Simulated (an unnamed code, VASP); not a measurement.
## Two plane-wave programs on ZrAl3B3N

```
Zr Al B N
1.0
     3.01765    0.00000    0.00000
    -1.50883    2.61336    0.00000
     0.00000    0.00000   11.41404
Zr Al B N
1 3 3 1
Direct
  0.33333 0.66667 0.01052
  0.33333 0.66667 0.31402
  0.66667 0.33333 0.52555
  0.00000 0.00000 0.73037
  0.66667 0.33333 0.17561
  0.00000 0.00000 0.16571
  0.66667 0.33333 0.84921
  0.00000 0.00000 0.41900
```

Alike in both runs: functional PBE; k mesh 12 × 12 × 4; occupations gaussian, width 0.1 eV; no spin polarisation.

The unnamed code relaxed the structure, and its values are those at the end. VASP's run is a single point on that final structure, the one shown.

|  | VASP | unnamed code |
| --- | --- | --- |
| version | VASP 6.6.1 | unnamed code |
| potentials or method | VASP PAW PBE potentials, release 64 (Zr_sv, Al, B, N) | scalar-relativistic, plane waves, PAW |
| plane-wave cutoff (eV) | 520 | 420 |
| valence electrons in the cell | 35 | 35 |

The unnamed code gave:

```
gap on the k mesh at the Fermi level (eV) : none
pressure (GPa)                            : 0.0
rms of the force components (eV/Å)        : 0.002
```

Q: What did VASP give for the same quantities?

A: gap on the k mesh at the Fermi level (eV): none; pressure (GPa): 0.0; rms of the force components (eV/Å): 0.004.

A gap of «none» marks a metal or a gap that the smearing closes.

Run times:

- unnamed code: 231 s of wall time on 1 thread of an Intel Xeon at 2.5 GHz (Skylake/Cascade Lake), started by `dft run input.yaml --threads 1 --pin off --max-ram 2560MiB --backend cpu --events-out ev --progress --plain --runs-dir out`.

Each run was timed once on a host shared with other jobs, which can slow it. The unnamed code's time covers its whole relaxation, of 7 steps. The unnamed code was a development build. These times show the scale of the cost.
